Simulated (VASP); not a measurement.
Here is a VASP 6.6.1 calculation.

File INCAR:

```
PREC = Accurate
ENCUT = 600
EDIFF = 1E-6
ISMEAR = 0
SIGMA = 0.2
LREAL = F
LASPH = T
NELM = 80
ALGO = Normal
ISIF = 3
LWAVE = F
LCHARG = F
GGA = PE
IBRION = 2
NSW = 80
EDIFFG = -0.025
```

The input KPOINTS:

```
Automatic mesh
0
Gamma
  8 8 8
```

Contents of POSCAR:

```
WC
1.0
   -0.0421324213      2.2901811108      2.2842989842
    2.3078318780      2.2675993540     -0.0195506645
   -2.4234995862      4.6704170807     -2.3322214221
W C
2 2
Direct
   -0.0386859461      0.0138390355      1.0161290086
    0.5263357078      0.5134263860      0.4684061958
    0.3808727660      0.3646363141      0.9009047943
    0.8814774723      0.8580982644      0.3645600012
```

Potentials or basis: VASP PAW PBE potentials, release 64 (W_sv, C).

Launch:

```bash
$ cat potpaw_PBE.64/W_sv/POTCAR potpaw_PBE.64/C/POTCAR > POTCAR
$ mpirun -np 1 vasp_std > vasp.out
```

Task: Estimate the relaxed cell.

Result: a = 3.306 Å, b = 3.303 Å, c = 5.814 Å, α = 73.53°, β = 73.41°, γ = 60.04°.

Task: Estimate the relaxed volume.

Result: 12.99 Å³/atom.

Stress tensor (GPa, compression positive):
```
 0.15  0.06  0.05
 0.06  0.21 -0.06
 0.05 -0.06  0.23
```

The PBE cell relaxation behind this (4 atoms in its input) took 65 min (wall time) on one MPI rank of Intel Xeon 8259CL. The host was shared with other jobs.
